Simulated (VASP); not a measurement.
# CoSi2 in VASP: notebook

Runs on CoSi2. Level: PBE. Tasks: single point.

Everything below comes from runs of VASP 6.6.1. Logs are shortened: lines on timing, memory, paths and dates and some standing lists are left out, and cuts for length are marked.

**1. The cell of the first run**

Symmetry: I4/mmm, No. 139, tetragonal system. The conventional cell has a = 3.804 Å, b = 3.804 Å, c = 5.279 Å, α = 90.00°, β = 90.00°, γ = 90.00°. Within 3.1 Å of Co (site symmetry 4/mmm) lie 8 Si at 2.32 Å. Si (site symmetry -4m2) has 4 Co at 2.32 Å and 6 Si at 2.64 to 2.69 Å within 3.1 Å.

**2. Single point, PBE (uniaxial strain along c: -1.5 %)**

The input, INCAR:

```
ALGO     = Normal         # electronic algorithm
EDIFF    = 1E-6           # SCF threshold, eV
ENCUT    = 520            # plane-wave cutoff, eV
GGA      = PE             # functional
ISIF     = 2              # what is computed and relaxed
ISMEAR   = 0              # smearing method
LASPH    = T              # aspherical terms in the spheres
LCHARG   = T              # write CHGCAR
LELF     = T              # ELF
LREAL    = F              # projectors in reciprocal space
LVHAR    = T            
LWAVE    = F              # write WAVECAR
NBANDS   = 26             # bands
NELM     = 100            # most SCF steps
PREC     = Accurate       # precision mode
SIGMA    = 0.1            # smearing width, eV
```

The input, KPOINTS:

```
k-points
0
Gamma
  10 10 8
```

The input, POSCAR:

```
CoSi2
1.0
    2.6899888319      2.6899888319      0.0000000000
   -2.6899888319      2.6899888319      0.0000000000
    0.0000000000      0.0000000000      5.2794799490
Co Si
2 4
Direct
    0.0000000000      0.0000000000      0.0000000000
    0.5000000000      0.5000000000      0.5000000000
    0.0000000000      0.5000000000      0.7500000000
    0.5000000000      0.0000000000      0.7500000000
    0.5000000000      0.0000000000      0.2500000000
    0.0000000000      0.5000000000      0.2500000000
```

Potentials or basis: VASP PAW PBE potentials, release 64 (Co, Si).

The run is started by

```sh
> cat potpaw_PBE.64/Co/POTCAR potpaw_PBE.64/Si/POTCAR > POTCAR
> mpirun -np 1 vasp_std > vasp.out
```

OUTCAR:

```text
EDIFF = 1E-6
   ENCUT = 520
   GGA = PE
   ISIF = 2
   ISMEAR = 0
   LASPH = T
   LREAL = F
   NELM = 100
   PREC = Accurate

 ion  position               nearest neighbor table
   1  0.000  0.000  0.000-   3 2.32   4 2.32   5 2.32   6 2.32   3 2.32   6 2.32   4 2.32   5 2.32

   2  0.500  0.500  0.500-   3 2.32   4 2.32   5 2.32   6 2.32   4 2.32   5 2.32   3 2.32   6 2.32

   3  0.000  0.500  0.750-   1 2.32   2 2.32   1 2.32   2 2.32   6 2.64   6 2.64   4 2.69   4 2.69
                             4 2.69   4 2.69
   4  0.500  0.000  0.750-   1 2.32   2 2.32   2 2.32   1 2.32   5 2.64   5 2.64   3 2.69   3 2.69
                             3 2.69   3 2.69
   5  0.500  0.000  0.250-   1 2.32   2 2.32   2 2.32   1 2.32   4 2.64   4 2.64   6 2.69   6 2.69
                             6 2.69   6 2.69
   6  0.000  0.500  0.250-   1 2.32   2 2.32   1 2.32   2 2.32   3 2.64   3 2.64   5 2.69   5 2.69
                             5 2.69   5 2.69

  LATTYP: Found a simple tetragonal cell.
 ALAT       =     3.8042186887
 C/A-ratio  =     1.3877961235

  Lattice vectors:

 A1 = (   2.6899888319,   2.6899888319,   0.0000000000)
 A2 = (  -2.6899888319,   2.6899888319,   0.0000000000)
 A3 = (   0.0000000000,   0.0000000000,   5.2794799490)

Analysis of symmetry for initial positions (statically):
=====================================================================
 Subroutine PRICEL returns following result:

  LATTYP: Found a body centered tetragonal cell.
 ALAT       =     3.8042186887
 C/A-ratio  =     1.3877961235

  Lattice vectors:

 A1 = (   0.0000000000,  -2.6899888319,  -2.6397399745)
 A2 = (   0.0000000000,   2.6899888319,  -2.6397399745)
 A3 = (   2.6899888319,   0.0000000000,   2.6397399745)

   2 primitive cells build up your supercell.

 Routine SETGRP: Setting up the symmetry group for a
 simple tetragonal supercell.

 Subroutine GETGRP returns: Found 16 space group operations
 (whereof 16 operations were pure point group operations)
 out of a pool of 16 trial point group operations.

The static configuration has the point symmetry D_4h.

Analysis of symmetry for dynamics (positions and initial velocities):
=====================================================================
 Subroutine PRICEL returns following result:

[... 113 lines left out ...]
   ISTART =      0    job   : 0-new  1-cont  2-samecut
   ICHARG =      2    charge: 1-file 2-atom 10-const
   ISPIN  =      1    spin polarized calculation?
   LNONCOLLINEAR =      F non collinear calculations
   LSORBIT =      F    spin-orbit coupling
   LASPH  =      T    aspherical Exc in radial PAW
   ENCUT  =  520.0 eV  38.22 Ry    6.18 a.u.   7.07  7.07  9.82*2*pi/ulx,y,z
   NELM   =    100;   NELMIN=  2; NELMDL= -5     # of ELM steps
   EDIFF  = 0.1E-05   stopping-criterion for ELM
   LREAL  =      F    real-space projection
[... 7 lines left out ...]
   TEBEG  =    0.0;   TEEND  =   0.0 temperature during run
   PSTRESS=    0.0 pullay stress
   NELECT =      34.0000    total number of electrons
   NUPDOWN=      -1.0000    fix difference up-down
   EMIN   =  10.00;   EMAX   =-10.00  energy-range for DOS
   EFERMI =   0.00;   METHOD = LEGACY
   ISMEAR =     0;   SIGMA  =   0.10  broadening in eV -4-tet -1-fermi 0-gaus
   EFERMI_NEDOS =   21; number of points for ismear=-14 and -15
   IALGO  =     38    algorithm
   IMIX   =      4    mixing-type and parameters
     AMIX     =   0.40;   BMIX     =  1.00
     AMIX_MAG =   1.60;   BMIX_MAG =  1.00
  volume/ion in A,a.u.               =      12.73        85.93
  Fermi-wavevector in a.u.,A,eV,Ry     =   1.249857  2.361888 21.254250  1.562143
  Thomas-Fermi vector in A             =   2.383878
   LORBIT       =      0    0 simple, 1 ext, 2 COOP (PROOUT), +10 PAW based schemes
   GGA     = PE    functional components
   LHFCALC =     F    Hartree Fock is set to
   AEXX    =    0.0000 exact exchange contribution
   IVDW    =     0    specifies the selected vdW correction
   LEPSILON=     F    determine dielectric tensor
   LRPA    =     F    only Hartree local field effects (RPA)
 non-spin polarized calculation
 Gauss-broadening in eV      SIGMA  =   0.10
  energy-cutoff  :      520.00
  volume of cell :       76.41
 maximum number of plane-waves:      2088
   NGX = 15   NGY = 15   NGZ = 19

 number of electron      34.0000003 magnetization

 Free energy of the ion-electron system (eV)
  ---------------------------------------------------
  ext. energy  EPLUGINS =         0.00000000
  ---------------------------------------------------
  free energy    TOTEN  =       -38.58922883 eV

  energy without entropy =      -38.57944061  energy(sigma->0) =      -38.58433472

 E-fermi :  10.1473     XC(G=0): -11.7715

 val. band max:       10.1323215782   @ k =   0.5000   0.1000   0.0000
 cond. band min:      10.1485965900   @ k =   0.1000   0.1000   0.3750
 fundamental gap:      0.0162750118
 Fermi energy:        10.1473379552

 k-point     1 :       0.0000    0.0000    0.0000
  band No.  band energies     occupation
      1      -3.0020      2.00000
      2       1.2841      2.00000
      3       2.9481      2.00000
      4       3.5587      2.00000
      5       6.0021      2.00000
      6       6.0983      2.00000
[... 685 lines left out ...]
     25      15.6074      0.00000
     26      16.1431      0.00000

 [... further k-points ...]

------------------------ aborting loop because EDIFF is reached ----------------------------------------

  FORCE on cell =-STRESS in cart. coord.  units (eV):
  Direction    XX          YY          ZZ          XY          YZ          ZX
  --------------------------------------------------------------------------------------
  -------------------------------------------------------------------------------------
  Total        0.2786791      0.2786791      1.2933282      0.0000000      0.0000000      0.0000000
  in kB        5.8437677      5.8437677     27.1204710      0.0000000      0.0000000      0.0000000
  external PRESSURE =      12.9360022 kB  Pullay stress =       0.0000000 kB

 VOLUME and BASIS-vectors are now :
 -----------------------------------------------------------------------------
  energy-cutoff  :      520.00
  volume of cell :       76.41
      direct lattice vectors                 reciprocal lattice vectors
     2.689988832  2.689988832  0.000000000     0.185874378  0.185874378  0.000000000
    -2.689988832  2.689988832  0.000000000    -0.185874378  0.185874378  0.000000000
     0.000000000  0.000000000  5.279479949     0.000000000  0.000000000  0.189412595

 POSITION                                       TOTAL-FORCE (eV/Angst)
 -----------------------------------------------------------------------------------
      0.00000      0.00000      0.00000         0.000000      0.000000     -0.000000
      0.00000      2.68999      2.63974         0.000000     -0.000000      0.000000
     -1.34499      1.34499      3.95961        -0.000000     -0.000000     -0.000000
      1.34499      1.34499      3.95961        -0.000000     -0.000000     -0.000000
      1.34499      1.34499      1.31987        -0.000000      0.000000      0.000000
     -1.34499      1.34499      1.31987        -0.000000      0.000000     -0.000000
 -----------------------------------------------------------------------------------
    total drift:                               -0.000000      0.000000      0.000000

  FREE ENERGIE OF THE ION-ELECTRON SYSTEM (eV)
  ---------------------------------------------------
  free  energy   TOTEN  =       -38.5892288292 eV

  energy  without entropy=      -38.5794406104  energy(sigma->0) =      -38.58433472
```

Wall time 82 s (1 thread of AMD EPYC 9R45 (Zen 5), shared host); peak memory 0.27 GiB.

What came out:

```
Free energy            : -38.5892 eV
Pressure               : 1.3 GPa
Band gap on the k mesh : zero (bands 17 and 18 overlap by 2.95 eV)
```

Caveat: the cell differs from its parent crystal (uniaxial strain along c: -1.5 %).

**3. Single point, PBE (uniaxial strain along c: -1.5 %, then relaxed in part)**

The input, INCAR:

```
  ALGO = Normal
  EDIFF = 1E-6
  ENCUT = 520
  GGA = PE
  ISIF = 2
  ISMEAR = 0
  LASPH = True
  LCHARG = False
  LREAL = False
  LWAVE = False
  NBANDS = 26
  NELM = 100
  PREC = Accurate
  SIGMA = 0.1
```

KPOINTS is that of step 2.

POSCAR, as its differences from that of step 2:

```diff
@@ -2,4 +2,4 @@
 1.0
-    2.6899888319      2.6899888319      0.0000000000
-   -2.6899888319      2.6899888319      0.0000000000
+    2.6946645794      2.6946645794      0.0000000000
+   -2.6946645794      2.6946645794      0.0000000000
     0.0000000000      0.0000000000      5.2794799490
```

Potentials or basis: VASP PAW PBE potentials, release 64 (Co, Si).

The run is started by

```sh
> cat potpaw_PBE.64/Co/POTCAR potpaw_PBE.64/Si/POTCAR > POTCAR
> mpirun -np 1 vasp_std > vasp.out
```

OUTCAR:

```text
EDIFF = 1E-6
   ENCUT = 520
   GGA = PE
   ISIF = 2
   ISMEAR = 0
   LASPH = True
   LREAL = False
   NELM = 100
   PREC = Accurate

 ion  position               nearest neighbor table
   1  0.000  0.000  0.000-   3 2.32   4 2.32   5 2.32   6 2.32   3 2.32   6 2.32   4 2.32   5 2.32

   2  0.500  0.500  0.500-   3 2.32   4 2.32   5 2.32   6 2.32   4 2.32   5 2.32   3 2.32   6 2.32

   3  0.000  0.500  0.750-   1 2.32   2 2.32   1 2.32   2 2.32   6 2.64   6 2.64   4 2.69   4 2.69
                             4 2.69   4 2.69
   4  0.500  0.000  0.750-   1 2.32   2 2.32   2 2.32   1 2.32   5 2.64   5 2.64   3 2.69   3 2.69
                             3 2.69   3 2.69
   5  0.500  0.000  0.250-   1 2.32   2 2.32   2 2.32   1 2.32   4 2.64   4 2.64   6 2.69   6 2.69
                             6 2.69   6 2.69
   6  0.000  0.500  0.250-   1 2.32   2 2.32   1 2.32   2 2.32   3 2.64   3 2.64   5 2.69   5 2.69
                             5 2.69   5 2.69

  LATTYP: Found a simple tetragonal cell.
 ALAT       =     3.8108311942
 C/A-ratio  =     1.3853880374

  Lattice vectors:

 A1 = (   2.6946645794,   2.6946645794,   0.0000000000)
 A2 = (  -2.6946645794,   2.6946645794,   0.0000000000)
 A3 = (   0.0000000000,   0.0000000000,   5.2794799490)

Analysis of symmetry for initial positions (statically):
=====================================================================
 Subroutine PRICEL returns following result:

  LATTYP: Found a body centered tetragonal cell.
 ALAT       =     3.8108311942
 C/A-ratio  =     1.3853880374

  Lattice vectors:

 A1 = (   0.0000000000,  -2.6946645794,  -2.6397399745)
 A2 = (   0.0000000000,   2.6946645794,  -2.6397399745)
 A3 = (   2.6946645794,   0.0000000000,   2.6397399745)

   2 primitive cells build up your supercell.

 Routine SETGRP: Setting up the symmetry group for a
 simple tetragonal supercell.

 Subroutine GETGRP returns: Found 16 space group operations
[... 150 lines left out ...]
     AMIX_MAG =   1.60;   BMIX_MAG =  1.00
  volume/ion in A,a.u.               =      12.78        86.23
  Fermi-wavevector in a.u.,A,eV,Ry     =   1.248411  2.359155 21.205091  1.558530
  Thomas-Fermi vector in A             =   2.382499
   LORBIT       =      0    0 simple, 1 ext, 2 COOP (PROOUT), +10 PAW based schemes
   GGA     = PE    functional components
   LHFCALC =     F    Hartree Fock is set to
   AEXX    =    0.0000 exact exchange contribution
   IVDW    =     0    specifies the selected vdW correction
   LEPSILON=     F    determine dielectric tensor
   LRPA    =     F    only Hartree local field effects (RPA)
 non-spin polarized calculation
 Gauss-broadening in eV      SIGMA  =   0.10
  energy-cutoff  :      520.00
  volume of cell :       76.67
 maximum number of plane-waves:      2088
   NGX = 15   NGY = 15   NGZ = 19

 number of electron      34.0000005 magnetization

 Free energy of the ion-electron system (eV)
  ---------------------------------------------------
  ext. energy  EPLUGINS =         0.00000000
  ---------------------------------------------------
  free energy    TOTEN  =       -38.58956956 eV

  energy without entropy =      -38.57964983  energy(sigma->0) =      -38.58460969

 E-fermi :  10.0998     XC(G=0): -11.7555

 val. band max:       10.0992085476   @ k =   0.4000   0.0000   0.3750
 cond. band min:      10.1167138582   @ k =   0.4000   0.0000   0.3750
 fundamental gap:      0.0175053106
 Fermi energy:        10.0998495161

 k-point     1 :       0.0000    0.0000    0.0000
  band No.  band energies     occupation
      1      -3.0223      2.00000
      2       1.2669      2.00000
      3       2.9231      2.00000
      4       3.5071      2.00000
      5       5.9652      2.00000
      6       6.0700      2.00000
[... 685 lines left out ...]
     25      15.5583      0.00000
     26      16.0958      0.00000

 [... further k-points ...]

------------------------ aborting loop because EDIFF is reached ----------------------------------------

  FORCE on cell =-STRESS in cart. coord.  units (eV):
  Direction    XX          YY          ZZ          XY          YZ          ZX
  --------------------------------------------------------------------------------------
  -------------------------------------------------------------------------------------
  Total       -0.0462679     -0.0462679      1.0419940      0.0000000      0.0000000     -0.0000000
  in kB       -0.9668525     -0.9668525     21.7743513      0.0000000      0.0000000     -0.0000000
  external PRESSURE =       6.6135487 kB  Pullay stress =       0.0000000 kB

 VOLUME and BASIS-vectors are now :
 -----------------------------------------------------------------------------
  energy-cutoff  :      520.00
  volume of cell :       76.67
      direct lattice vectors                 reciprocal lattice vectors
     2.694664579  2.694664579  0.000000000     0.185551851  0.185551851  0.000000000
    -2.694664579  2.694664579  0.000000000    -0.185551851  0.185551851  0.000000000
     0.000000000  0.000000000  5.279479949     0.000000000  0.000000000  0.189412595

 POSITION                                       TOTAL-FORCE (eV/Angst)
 -----------------------------------------------------------------------------------
      0.00000      0.00000      0.00000        -0.000000     -0.000000      0.000000
      0.00000      2.69466      2.63974         0.000000      0.000000     -0.000000
     -1.34733      1.34733      3.95961        -0.000000     -0.000000      0.000000
      1.34733      1.34733      3.95961         0.000000     -0.000000      0.000000
      1.34733      1.34733      1.31987        -0.000000     -0.000000      0.000000
     -1.34733      1.34733      1.31987         0.000000      0.000000      0.000000
 -----------------------------------------------------------------------------------
    total drift:                               -0.000000      0.000000      0.000000

  FREE ENERGIE OF THE ION-ELECTRON SYSTEM (eV)
  ---------------------------------------------------
  free  energy   TOTEN  =       -38.5895695558 eV

  energy  without entropy=      -38.5796498319  energy(sigma->0) =      -38.58460969
```

OSZICAR:

```text
N       E                     dE             d eps       ncg     rms          rms(c)
DAV:   1     0.190516008800E+03    0.19052E+03   -0.14077E+04  5460   0.132E+03
DAV:   2    -0.275160256024E+02   -0.21803E+03   -0.20440E+03  5486   0.288E+02
DAV:   3    -0.410001490293E+02   -0.13484E+02   -0.12947E+02  6920   0.832E+01
DAV:   4    -0.414131177892E+02   -0.41297E+00   -0.41048E+00  6816   0.139E+01
DAV:   5    -0.414289174543E+02   -0.15800E-01   -0.15784E-01  7616   0.272E+00    0.203E+01
DAV:   6    -0.485806531752E+02   -0.71517E+01   -0.57936E+01  6826   0.126E+02    0.252E+01
DAV:   7    -0.384918470254E+02    0.10089E+02   -0.26640E+01  6646   0.103E+02    0.549E+00
DAV:   8    -0.387121611582E+02   -0.22031E+00   -0.34950E+00  6412   0.983E+00    0.352E+00
DAV:   9    -0.385908995370E+02    0.12126E+00   -0.31067E-01  6814   0.889E+00    0.867E-01
DAV:  10    -0.385902385540E+02    0.66098E-03   -0.23954E-02  7352   0.139E+00    0.399E-01
DAV:  11    -0.385895398602E+02    0.69869E-03   -0.42075E-03  7142   0.101E+00    0.102E-01
DAV:  12    -0.385895933837E+02   -0.53524E-04   -0.54394E-04  6906   0.340E-01    0.573E-02
DAV:  13    -0.385895692924E+02    0.24091E-04   -0.77653E-05  8108   0.128E-01    0.243E-02
DAV:  14    -0.385895691326E+02    0.15976E-06   -0.14092E-05  8476   0.403E-02    0.655E-03
DAV:  15    -0.385895695558E+02   -0.42318E-06   -0.61939E-07  3382   0.624E-03
   1 F= -.38589570E+02 E0= -.38584610E+02  d E =-.991972E-02
```

stdout:

```text
POSCAR found type information on POSCAR CoSi
 POSCAR found :  2 types and       6 ions
 scaLAPACK will be used
 LDA part: xc-table for (Slater+PW92), standard interpolation
 POSCAR, INCAR and KPOINTS ok, starting setup
 FFT: planning ... GRIDC
 FFT: planning ... GRID_SOFT
 FFT: planning ... GRID
 WAVECAR not read
 entering main loop
```

Run time: 81 s. Hardware: 1 thread of AMD EPYC 9R45 (Zen 5), shared host; peak memory 0.27 GiB.

Results:

```yaml
Free_energy: -38.5896 eV
Pressure: 0.7 GPa
Band_gap_on_the_k_mesh: zero (bands 17 and 18 overlap by 2.93 eV)
```

Levels at points of the mesh, in eV from the Fermi level:
```
           k point  band 14  band 15  band 16  band 17  band 18  band 19  band 20  band 21
(0.00, 0.00, 0.00)    -1.84    -1.34     0.80     1.50     2.88     3.25     3.39     3.39
(0.50, 0.00, 0.00)    -1.50    -1.00    -1.00     0.24     0.24     2.40     2.40     4.28
(0.50, 0.50, 0.00)    -1.93    -1.89    -1.89    -1.30    -1.30     1.65     1.65     2.98
(0.00, 0.00, 0.50)    -0.31    -0.31    -0.31    -0.06    -0.06     1.36     1.36     3.27
(0.50, 0.00, 0.50)    -1.61    -0.53    -0.53    -0.39    -0.39     2.73     2.73     3.41
(0.50, 0.50, 0.50)    -2.01    -1.46    -1.46    -0.63    -0.63     3.75     3.75     3.75
```

Caveat: the cell differs from its parent crystal (uniaxial strain along c: -1.5 %, then relaxed in part). Spin polarisation is off, so any magnetic state and its effect on volume and gap are missing.

(Continued in part 2 of 2.)

The gap in the log of VASP goes by the Fermi energy; the results here count the filled bands.